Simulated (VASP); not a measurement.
# MgZn3O4 (P4/mmm) in VASP: notebook

The runs below take MgZn3O4 through single point, relaxation of cell and atoms, with PBE.

Everything below comes from runs of VASP 6.6.1. Logs are shortened: lines on timing, memory, paths and dates and some standing lists are left out, and cuts for length are marked.

## 1. The cell of the first run

Symmetry: P4/mmm, No. 123, tetragonal system. The conventional cell has a = 3.051 Å, b = 3.051 Å, c = 8.618 Å, α = 90.00°, β = 90.00°, γ = 90.00°. Mg (site symmetry 4/mmm) has 6 O at 2.13 to 2.16 Å within 2.8 Å. Zn (site symmetry 4mm) has 6 O at 2.15 to 2.16 Å within 2.8 Å. Zn (site symmetry 4/mmm) has 6 O at 2.16 to 2.17 Å within 2.9 Å. O (site symmetry 4mm) has 1 Mg at 2.13 Å and 5 Zn at 2.16 to 2.17 Å within 2.8 Å. O (site symmetry 4/mmm) has 6 Zn at 2.16 Å within 2.9 Å. Within 2.8 Å of O (site symmetry 4/mmm) lie 2 Zn at 2.15 Å and 4 Mg at 2.16 Å.

## 2. Single point, PBE

INCAR

```
  ALGO = Normal
  EDIFF = 1E-6
  ENCUT = 520
  GGA = PE
  ISIF = 2
  ISMEAR = 0
  LASPH = T
  LCHARG = F
  LREAL = F
  LWAVE = F
  NBANDS = 41
  NELM = 100
  PREC = Accurate
  SIGMA = 0.1
```

KPOINTS

```
k-points
0
Gamma
  6 6 2
```

POSCAR

```
MgZn3O4
1.0
    3.0511357730      0.0000000000      0.0000000000
    0.0000000000      3.0511357730      0.0000000000
    0.0000000000      0.0000000000      8.6177080198
Mg Zn O
1 3 4
Direct
    0.0000000000      0.0000000000      0.0000000000
    0.5000000000      0.5000000000      0.2498069481
    0.0000000000      0.0000000000      0.5000000000
    0.5000000000      0.5000000000      0.7501930519
    0.0000000000      0.0000000000      0.2476411702
    0.5000000000      0.5000000000      0.5000000000
    0.0000000000      0.0000000000      0.7523588298
    0.5000000000      0.5000000000      0.0000000000
```

Potentials or basis: VASP PAW PBE potentials, release 64 (Mg, Zn, O).

On the command line:

```console
> cat potpaw_PBE.64/Mg/POTCAR potpaw_PBE.64/Zn/POTCAR potpaw_PBE.64/O/POTCAR > POTCAR
> mpirun -np 1 vasp_std > vasp.out
```

OUTCAR:

```text
EDIFF = 1E-6
   ENCUT = 520
   GGA = PE
   ISIF = 2
   ISMEAR = 0
   LASPH = T
   LREAL = F
   NELM = 100
   PREC = Accurate

 ion  position               nearest neighbor table
   1  0.000  0.000  0.000-   5 2.13   7 2.13   8 2.16   8 2.16   8 2.16   8 2.16   4 3.05   4 3.05
                             2 3.05   4 3.05   2 3.05   2 3.05   4 3.05   2 3.05
   2  0.500  0.500  0.250-   8 2.15   6 2.16   5 2.16   5 2.16   5 2.16   5 2.16   1 3.05   1 3.05
                             1 3.05   1 3.05
   3  0.000  0.000  0.500-   6 2.16   6 2.16   6 2.16   6 2.16   7 2.17   5 2.17
   4  0.500  0.500  0.750-   8 2.15   6 2.16   7 2.16   7 2.16   7 2.16   7 2.16   1 3.05   1 3.05
                             1 3.05   1 3.05
   5  0.000  0.000  0.248-   1 2.13   2 2.16   2 2.16   2 2.16   2 2.16   3 2.17
   6  0.500  0.500  0.500-   2 2.16   4 2.16   3 2.16   3 2.16   3 2.16   3 2.16
   7  0.000  0.000  0.752-   1 2.13   4 2.16   4 2.16   4 2.16   4 2.16   3 2.17
   8  0.500  0.500  0.000-   2 2.15   4 2.15   1 2.16   1 2.16   1 2.16   1 2.16

  LATTYP: Found a simple tetragonal cell.
 ALAT       =     3.0511357730
 C/A-ratio  =     2.8244262665

  Lattice vectors:

 A1 = (   3.0511357730,   0.0000000000,   0.0000000000)
 A2 = (   0.0000000000,   3.0511357730,   0.0000000000)
 A3 = (   0.0000000000,   0.0000000000,   8.6177080198)

Analysis of symmetry for initial positions (statically):
=====================================================================
 Subroutine PRICEL returns:
 Original cell was already a primitive cell.

 Routine SETGRP: Setting up the symmetry group for a
 simple tetragonal supercell.

 Subroutine GETGRP returns: Found 16 space group operations
 (whereof 16 operations were pure point group operations)
 out of a pool of 16 trial point group operations.

The static configuration has the point symmetry D_4h.

Analysis of symmetry for dynamics (positions and initial velocities):
=====================================================================
 Subroutine PRICEL returns:
 Original cell was already a primitive cell.

 Routine SETGRP: Setting up the symmetry group for a
 simple tetragonal supercell.

 Subroutine GETGRP returns: Found 16 space group operations
 (whereof 16 operations were pure point group operations)
 out of a pool of 16 trial point group operations.

The dynamic configuration has the point symmetry D_4h.

 Subroutine INISYM returns: Found 16 space group operations
 (whereof 16 operations are pure point group operations),
 and found     1 'primitive' translations

----------------------------------------------------------------------------------------

                                     Primitive cell

  volume of cell :      80.2259

  direct lattice vectors                    reciprocal lattice vectors
     3.051135773  0.000000000  0.000000000     0.327746805  0.000000000  0.000000000
     0.000000000  3.051135773  0.000000000     0.000000000  0.327746805  0.000000000
     0.000000000  0.000000000  8.617708020     0.000000000  0.000000000  0.116040135

  length of vectors
     3.051135773  3.051135773  8.617708020     0.327746805  0.327746805  0.116040135

  position of ions in fractional coordinates (direct lattice)
     0.000000000  0.000000000  0.000000000
     0.500000000  0.500000000  0.249806948
     0.000000000  0.000000000  0.500000000
     0.500000000  0.500000000  0.750193052
     0.000000000  0.000000000  0.247641170
     0.500000000  0.500000000  0.500000000
     0.000000000  0.000000000  0.752358830
     0.500000000  0.500000000  0.000000000

  ion indices of the primitive-cell ions
   primitive index   ion index
                 1           1
                 2           2
                 3           3
                 4           4
                 5           5
                 6           6
                 7           7
                 8           8

----------------------------------------------------------------------------------------

 KPOINTS: k-points

Automatic generation of k-mesh.
 Grid dimensions read from file:
 generate k-points for:    6    6    2

 Generating k-lattice:

  Cartesian coordinates                     Fractional coordinates (reciprocal lattice)
     0.054624467  0.000000000  0.000000000     0.166666667  0.000000000  0.000000000
     0.000000000  0.054624467  0.000000000     0.000000000  0.166666667  0.000000000
     0.000000000  0.000000000  0.058020067     0.000000000  0.000000000  0.500000000

  Length of vectors
     0.054624467  0.054624467  0.058020067

  Shift w.r.t. Gamma in fractional coordinates (k-lattice)
     0.000000000  0.000000000  0.000000000

 Subroutine IBZKPT returns following result:
 ===========================================

 Found     20 irreducible k-points:

 Following reciprocal coordinates:
            Coordinates               Weight
  0.000000  0.000000  0.000000      1.000000
  0.166667  0.000000  0.000000      4.000000
  0.333333  0.000000  0.000000      4.000000
  0.500000  0.000000  0.000000      2.000000
  0.166667  0.166667  0.000000      4.000000
  0.333333  0.166667  0.000000      8.000000
[... 12 lines left out ...]
  0.500000  0.333333  0.500000      4.000000
  0.500000  0.500000  0.500000      1.000000
   k-points           NKPTS =     20   k-points in BZ     NKDIM =     20   number of bands    NBANDS=     41
   number of dos      NEDOS =    301   number of ions     NIONS =      8
   total plane-waves  NPLWV =  36864
   dimension x,y,z NGX =    24 NGY =   24 NGZ =   64
   dimension x,y,z NGXF=    48 NGYF=   48 NGZF=  128
   ions per type =               1   3   4
   NGX,Y,Z   is equivalent  to a cutoff of  13.08, 13.08, 12.35 a.u.
   NGXF,Y,Z  is equivalent  to a cutoff of  26.15, 26.15, 24.69 a.u.
 SYSTEM =  unknown system
   PREC   = accura    normal or accurate (medium, high low for compatibility)
   ISTART =      0    job   : 0-new  1-cont  2-samecut
   ICHARG =      2    charge: 1-file 2-atom 10-const
   ISPIN  =      1    spin polarized calculation?
   LNONCOLLINEAR =      F non collinear calculations
   LSORBIT =      F    spin-orbit coupling
   LASPH  =      T    aspherical Exc in radial PAW
   ENCUT  =  520.0 eV  38.22 Ry    6.18 a.u.   5.67  5.67 16.02*2*pi/ulx,y,z
   NELM   =    100;   NELMIN=  2; NELMDL= -5     # of ELM steps
   EDIFF  = 0.1E-05   stopping-criterion for ELM
   LREAL  =      F    real-space projection
   EDIFFG = 0.1E-04   stopping-criterion for IOM
   NSW    =      0    number of steps for IOM
   IBRION =     -1    ionic relax: 0-MD 1-quasi-New 2-CG
   NFREE  =      0    steps in history (QN), initial steepest desc. (CG)
   ISIF   =      2    stress and relaxation
   ISYM   =      2    0-nonsym 1-usesym 2-fastsym
   POTIM  = 0.5000    time-step for ionic-motion
   TEBEG  =    0.0;   TEEND  =   0.0 temperature during run
   PSTRESS=    0.0 pullay stress
   NELECT =      62.0000    total number of electrons
   NUPDOWN=      -1.0000    fix difference up-down
   EMIN   =  10.00;   EMAX   =-10.00  energy-range for DOS
   EFERMI =   0.00;   METHOD = LEGACY
   ISMEAR =     0;   SIGMA  =   0.10  broadening in eV -4-tet -1-fermi 0-gaus
   EFERMI_NEDOS =   21; number of points for ismear=-14 and -15
   IALGO  =     38    algorithm
   IMIX   =      4    mixing-type and parameters
     AMIX     =   0.40;   BMIX     =  1.00
     AMIX_MAG =   1.60;   BMIX_MAG =  1.00
  volume/ion in A,a.u.               =      10.03        67.67
  Fermi-wavevector in a.u.,A,eV,Ry     =   1.502336  2.839004 30.708538  2.257014
  Thomas-Fermi vector in A             =   2.613590
   LORBIT       =      0    0 simple, 1 ext, 2 COOP (PROOUT), +10 PAW based schemes
   GGA     = PE    functional components
   LHFCALC =     F    Hartree Fock is set to
   AEXX    =    0.0000 exact exchange contribution
   IVDW    =     0    specifies the selected vdW correction
   LEPSILON=     F    determine dielectric tensor
   LRPA    =     F    only Hartree local field effects (RPA)
 non-spin polarized calculation
 Gauss-broadening in eV      SIGMA  =   0.10
  energy-cutoff  :      520.00
  volume of cell :       80.23
 maximum number of plane-waves:      2182
 NGX is ok and might be reduce to    24
   NGX = 11   NGY = 11   NGZ = 33

 number of electron      62.0000037 magnetization

 Free energy of the ion-electron system (eV)
  ---------------------------------------------------
  ext. energy  EPLUGINS =         0.00000000
  ---------------------------------------------------
  free energy    TOTEN  =       -37.81706319 eV

  energy without entropy =      -37.81706319  energy(sigma->0) =      -37.81706319

 E-fermi :   3.2641     XC(G=0): -11.8084

 val. band max:        2.8014895188   @ k =   0.5000   0.0000   0.0000
 cond. band min:       3.9145435146   @ k =   0.0000   0.0000   0.0000
 fundamental gap:      1.1130539958
 Fermi energy:         3.2640625906

 k-point     1 :       0.0000    0.0000    0.0000
  band No.  band energies     occupation
      1     -15.5037      2.00000
      2     -14.8289      2.00000
      3     -14.7115      2.00000
      4     -14.0289      2.00000
      5      -3.1260      2.00000
      6      -2.5515      2.00000
[... 33 lines left out ...]
     40      15.0671      0.00000
     41      15.5447      0.00000

 k-point     2 :       0.1667    0.0000    0.0000
  band No.  band energies     occupation
      1     -15.3165      2.00000
      2     -14.6962      2.00000
      3     -14.5936      2.00000
      4     -13.9975      2.00000
      5      -3.2050      2.00000
      6      -2.8408      2.00000
[... 33 lines left out ...]
     40      14.8241      0.00000
     41      15.2960      0.00000

 k-point     3 :       0.3333    0.0000    0.0000
  band No.  band energies     occupation
      1     -14.8479      2.00000
      2     -14.4101      2.00000
      3     -14.3514      2.00000
      4     -13.9959      2.00000
      5      -3.7678      2.00000
      6      -3.6823      2.00000
[... 33 lines left out ...]
     40      14.3859      0.00000
     41      15.4104      0.00000

 k-point     4 :       0.5000    0.0000    0.0000
  band No.  band energies     occupation
      1     -14.4145      2.00000
      2     -14.3353      2.00000
      3     -14.2544      2.00000
      4     -14.0676      2.00000
      5      -4.2241      2.00000
      6      -4.1424      2.00000
[... 649 lines left out ...]
     40      13.2055      0.00000
     41      13.3391      0.00000

 k-point    19 :       0.5000    0.3333    0.5000
  band No.  band energies     occupation
      1     -14.2494      2.00000
      2     -14.1481      2.00000
      3     -14.1285      2.00000
      4     -13.8699      2.00000
      5      -3.0923      2.00000
      6      -3.0141      2.00000
[... 33 lines left out ...]
     40      13.3053      0.00000
     41      13.3211      0.00000

 k-point    20 :       0.5000    0.5000    0.5000
  band No.  band energies     occupation
      1     -14.1953      2.00000
      2     -14.0938      2.00000
      3     -14.0743      2.00000
      4     -13.7967      2.00000
      5      -2.6522      2.00000
      6      -2.6522      2.00000
[... 33 lines left out ...]
     40      13.3001      0.00000
     41      13.3002      0.00000

------------------------ aborting loop because EDIFF is reached ----------------------------------------

  FORCE on cell =-STRESS in cart. coord.  units (eV):
  Direction    XX          YY          ZZ          XY          YZ          ZX
  --------------------------------------------------------------------------------------
  -------------------------------------------------------------------------------------
  Total        0.2368597      0.2368597      0.2267609      0.0000000      0.0000000      0.0000000
  in kB        4.7302803      4.7302803      4.5285996      0.0000000      0.0000000      0.0000000
  external PRESSURE =       4.6630534 kB  Pullay stress =       0.0000000 kB

 VOLUME and BASIS-vectors are now :
 -----------------------------------------------------------------------------
  energy-cutoff  :      520.00
  volume of cell :       80.23
      direct lattice vectors                 reciprocal lattice vectors
     3.051135773  0.000000000  0.000000000     0.327746805  0.000000000  0.000000000
     0.000000000  3.051135773  0.000000000     0.000000000  0.327746805  0.000000000
     0.000000000  0.000000000  8.617708020     0.000000000  0.000000000  0.116040135

 POSITION                                       TOTAL-FORCE (eV/Angst)
 -----------------------------------------------------------------------------------
      0.00000      0.00000      0.00000         0.000000      0.000000     -0.000000
      1.52557      1.52557      2.15276         0.000000      0.000000      0.001682
      0.00000      0.00000      4.30885         0.000000      0.000000     -0.000000
      1.52557      1.52557      6.46494         0.000000      0.000000     -0.001682
      0.00000      0.00000      2.13410        -0.000000     -0.000000     -0.046096
      1.52557      1.52557      4.30885         0.000000      0.000000     -0.000000
      0.00000      0.00000      6.48361         0.000000      0.000000      0.046096
      1.52557      1.52557      0.00000         0.000000      0.000000     -0.000000
 -----------------------------------------------------------------------------------
    total drift:                                0.000000     -0.000000     -0.000000

  FREE ENERGIE OF THE ION-ELECTRON SYSTEM (eV)
  ---------------------------------------------------
  free  energy   TOTEN  =       -37.8170631860 eV

  energy  without entropy=      -37.8170631860  energy(sigma->0) =      -37.81706319
```

Run time: 49 s. Hardware: 1 thread of Intel Xeon 6975P-C (Granite Rapids), shared host; peak memory 0.2 GiB.

What came out:

| Quantity | Value |
| --- | --- |
| Free energy | -37.8171 eV |
| Pressure | 0.5 GPa |
| Largest force | 0.046 eV/Å |
| Band gap on the k mesh | 1.11 eV (least direct gap 2.26 eV) |

Forces on the atoms (eV/Å):
```
Mg   0.000  0.000  0.000
Zn   0.000  0.000  0.002
Zn   0.000  0.000  0.000
Zn   0.000  0.000 -0.002
O    0.000  0.000 -0.046
O    0.000  0.000  0.000
O    0.000  0.000  0.046
O    0.000  0.000  0.000
```

A k mesh can miss the band edges.

## 3. Single point, PBE

This run uses another cell than the first one, of 12.15 Å³/atom.

INCAR

```
PREC = Accurate
ENCUT = 520
EDIFF = 1E-6
ISMEAR = 0
SIGMA = 0.1
LREAL = False
LASPH = True
NELM = 80
ALGO = Normal
ISIF = 2
LWAVE = False
LCHARG = False
GGA = PE
NBANDS = 41
```

KPOINTS

```
Automatic mesh
0
Gamma
  6 6 2
```

POSCAR

```
MgZn3O4
1.0
    3.2514586400      0.0000000000      0.0000000000
    0.0000000000      3.2514586400      0.0000000000
    0.0000000000      0.0000000000      9.1965138200
Mg Zn O
1 3 4
Direct
    0.0000000000      0.0000000000      0.0000000000
    0.5000000000      0.5000000000      0.2500000000
    0.0000000000      0.0000000000      0.5000000000
    0.5000000000      0.5000000000      0.7500000000
    0.0000000000      0.0000000000      0.2500000000
    0.5000000000      0.5000000000      0.5000000000
    0.0000000000      0.0000000000      0.7500000000
    0.5000000000      0.5000000000      0.0000000000
```

Potentials or basis: VASP PAW PBE potentials, release 64 (Mg, Zn, O).

On the command line:

```console
> cat potpaw_PBE.64/Mg/POTCAR potpaw_PBE.64/Zn/POTCAR potpaw_PBE.64/O/POTCAR > POTCAR
> mpirun -np 1 vasp_std > vasp.out
```

Run time: 52 s. Hardware: 1 thread of Intel Xeon 6975P-C (Granite Rapids), shared host; peak memory 0.22 GiB.

It converged, with:

| Item | Value |
| --- | --- |
| Free energy | -36.5821 eV |
| Pressure | -20.2 GPa |
| Largest force | 0.133 eV/Å |
| Band gap on the k mesh | 0.34 eV (least direct gap 1.00 eV) |

Forces on the atoms (eV/Å):
```
Mg   0.000  0.000  0.000
Zn   0.000  0.000  0.133
Zn   0.000  0.000  0.000
Zn   0.000  0.000 -0.133
O    0.000  0.000 -0.130
O    0.000  0.000  0.000
O    0.000  0.000  0.130
O    0.000  0.000  0.000
```

Stress tensor (GPa, compression positive):
```
-20.12   0.00   0.00
  0.00 -20.12   0.00
  0.00   0.00 -20.28
```

Levels at points of the mesh, in eV from the valence-band top:
```
           k point  band 27  band 28  band 29  band 30  band 31  band 32  band 33  band 34  band 35  band 36
(0.00, 0.00, 0.00)    -1.05    -1.05    -0.67    -0.66    -0.66     0.34     3.45     3.75     5.30     9.45
(0.50, 0.00, 0.00)    -0.42    -0.10    -0.05    -0.01     0.00     5.15     5.26     5.61     5.81     7.24
(0.50, 0.50, 0.00)    -1.81    -1.79    -1.73    -1.73    -1.71     3.18     4.15     5.42     8.12     9.02
(0.00, 0.00, 0.50)    -1.50    -0.85    -0.85    -0.73    -0.73     1.91     2.13     3.83     5.60     9.21
(0.50, 0.00, 0.50)    -0.80    -0.69    -0.09    -0.05    -0.02     5.37     5.47     5.64     5.64     7.41
(0.50, 0.50, 0.50)    -1.90    -1.87    -1.81    -1.80    -1.71     4.13     4.20     4.31     7.63     9.07
```

Caveat: the cell stands under tension. A k mesh can miss the band edges.

[end of part 1 of 2]
